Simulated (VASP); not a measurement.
A run of VASP 6.6.1 is set up as follows.

POSCAR

```
Ta2C
1.0
    3.0790628120      0.0000000000      0.0000000000
   -1.5395314060      2.6665466150      0.0000000000
    0.0000000000      0.0000000000      4.9719527397
Ta C
2 1
Direct
    0.3333333333      0.6666666667      0.2535635792
    0.6666666667      0.3333333333      0.7464364208
    0.0000000000      0.0000000000      0.0000000000
```

The input INCAR.step1:

```
SYSTEM = Ta2C
ALGO     = Normal         ! electronic algorithm
EDIFF    = 1E-4           ! SCF threshold, eV
ENCUT    = 520            ! plane-wave cutoff, eV
GGA      = PE             ! functional
ISMEAR   = 0              ! smearing method
LASPH    = .TRUE.         ! aspherical terms in the spheres
LCHARG   = .FALSE.        ! write CHGCAR
LREAL    = .FALSE.        ! projectors in reciprocal space
LWAVE    = .TRUE.         ! write WAVECAR
NBANDS   = 20             ! bands
NELM     = 100            ! most SCF steps
PREC     = Accurate       ! precision mode
SIGMA    = 0.1            ! smearing width, eV
```

Contents of INCAR.step2:

```
SYSTEM = Ta2C
ALGO     = Normal         ! electronic algorithm
EDIFF    = 1E-6           ! SCF threshold, eV
ENCUT    = 520            ! plane-wave cutoff, eV
ISIF     = 2              ! what is computed and relaxed
ISMEAR   = 0              ! smearing method
ISTART   = 1            
LASPH    = .TRUE.         ! aspherical terms in the spheres
LCHARG   = .FALSE.        ! write CHGCAR
LMIXTAU  = .TRUE.       
LREAL    = .FALSE.        ! projectors in reciprocal space
LWAVE    = .FALSE.        ! write WAVECAR
METAGGA  = R2SCAN         ! meta-GGA
NBANDS   = 20             ! bands
NELM     = 100            ! most SCF steps
PREC     = Accurate       ! precision mode
SIGMA    = 0.1            ! smearing width, eV
```

Contents of KPOINTS:

```
k-points
0
G
  18 18 10
  0 0 0
```

Potentials or basis: VASP PAW PBE potentials, release 64 (Ta_pv, C).

Run with:

```bash
$ cat potpaw_PBE.64/Ta_pv/POTCAR potpaw_PBE.64/C/POTCAR > POTCAR
$ cp INCAR.step1 INCAR
$ mpirun -np 1 vasp_std > vasp.out
$ cp INCAR.step2 INCAR
$ mpirun -np 1 vasp_std > vasp.out
```

(1) What does it give for the band gap on the k mesh?

(2) Estimate the largest force.

(3) Predict the pressure.

Answers

(1) zero (bands 13 and 14 overlap by 0.76 eV).

(2) 0.125 eV/Å.

(3) 5.0 GPa.

Caveat: the cell differs from its parent crystal (biaxial strain in the a-b plane: -1.0 %); the stress differs along the axes, from 1 to 7 GPa; the PAW data sets were made with another functional, which shifts forces and pressure a little; spin-orbit coupling is left out, which moves the levels of the heavy elements.

Cost: the r2SCAN single point behind this (3 atoms in its input) took 17 min on one MPI rank of Intel Xeon 8259CL. The host was shared, so the time is rough.
